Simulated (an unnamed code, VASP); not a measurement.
# One calculation of RbRu2, two programs

Contents of INCAR:

```
SYSTEM = RbRu2
PREC     = Accurate       ! precision mode
ENCUT    = 560            ! plane-wave cutoff, eV
EDIFF    = 1E-7           ! SCF threshold, eV
ISMEAR   = 0              ! smearing method
SIGMA    = 0.1            ! smearing width, eV
LREAL    = .FALSE.        ! projectors in reciprocal space
LASPH    = .TRUE.         ! aspherical terms in the spheres
NELM     = 120            ! most SCF steps
ALGO     = Normal         ! electronic algorithm
ISIF     = 3              ! what is computed and relaxed
LWAVE    = .FALSE.        ! write WAVECAR
LCHARG   = .FALSE.        ! write CHGCAR
GGA      = PE             ! functional
IBRION   = 2              ! ionic algorithm
NSW      = 90             ! ionic steps
EDIFFG   = -0.04          ! ionic threshold
GGA_COMPAT= .FALSE.      
NELMIN   = 4
```

File KPOINTS:

```
regular mesh
0
G
  6 6 2
  0 0 0
```

The input POSCAR:

```
RbRu2
1.0
    3.5508794900      0.0000000000      0.0000000000
   -1.7754397400      3.0751518400      0.0000000000
    0.0000000000      0.0000000000      7.5345754800
Rb Ru
1 2
Direct
    0.0000000000      0.0000000000      0.0000000000
    0.3333333300      0.6666666700      0.3703985600
    0.6666666700      0.3333333300      0.6296014400
```

Input for the unnamed code:

```yaml
crystal:
  lattice:
    - [3.55087949, 0.0, 0.0]
    - [-1.77543974, 3.07515184, 0.0]
    - [0.0, 0.0, 7.53457548]
  atoms:
    - { symbol: Rb, position: [0.0, 0.0, 0.0] }
    - { symbol: Ru, position: [0.33333333, 0.66666667, 0.37039856] }
    - { symbol: Ru, position: [0.66666667, 0.33333333, 0.62960144] }
basis:
  ecutwfc: 420
kpoints:
  mp_grid: { grid: [6, 6, 2] }
hamiltonian:
  xc: pbe
scf:
  occupations: { method: gaussian, width: 0.1 }
  lower_state_search: "off"
output:
  forces: true
  stress: true
  eigenvalues: true
relax:
  adjacent_minimum: "off"
  f_tol: 0.04
  max_steps: 70
  cell: { stress_tol: 0.4 }
```

Alike in both runs: task relaxation of cell and atoms; functional PBE; k mesh 6 × 6 × 2; occupations gaussian, width 0.1 eV; no spin polarisation.

```csv
,VASP,unnamed code
version,VASP 6.6.1,unnamed code
potentials or method,"VASP PAW PBE potentials, release 64 (Rb_sv, Ru_sv)","scalar-relativistic, plane waves, PAW"
plane-wave cutoff (eV),560,420
valence electrons in the cell,41,41
```

|  | VASP | unnamed code | unnamed code less VASP |
| --- | --- | --- | --- |
| gap on the k mesh at the Fermi level, each at its own relaxed structure (eV) | none | none | - |
| relaxed volume (Å³/atom) | 19.52 | 27.12 | +7.599 |
| relaxed length of the cell vector where the two differ most in proportion (Å) | 2.909 | 3.797 | +0.8882 |

A gap of «none» marks a metal or a gap that the smearing closes. One of these differences is far larger than is usual between the two programs; its cause wasn't traced.

The k mesh is coarse, so the values compare programs but aren't converged. Noted on VASP's run: the volume moved by over 15 %.

Time and hardware:

|  | unnamed code | VASP |
| --- | --- | --- |
| wall time | 10 s | not given |
| run on | 1 thread | 1 core |
| processor | Intel Xeon 6975P-C (Granite Rapids) | Intel Xeon Platinum 8375C (Ice Lake) |
| launch command | `dft run input.yaml --threads 1 --pin off --max-ram 2048MiB --backend cpu --events-out ev --progress --plain --runs-dir out` | `mpirun -np 1 vasp_std > vasp.out` |

Each time is that of a single run on a shared host, so it is rough. The unnamed code's time covers its whole relaxation, of 10 steps. The unnamed code was a development build.
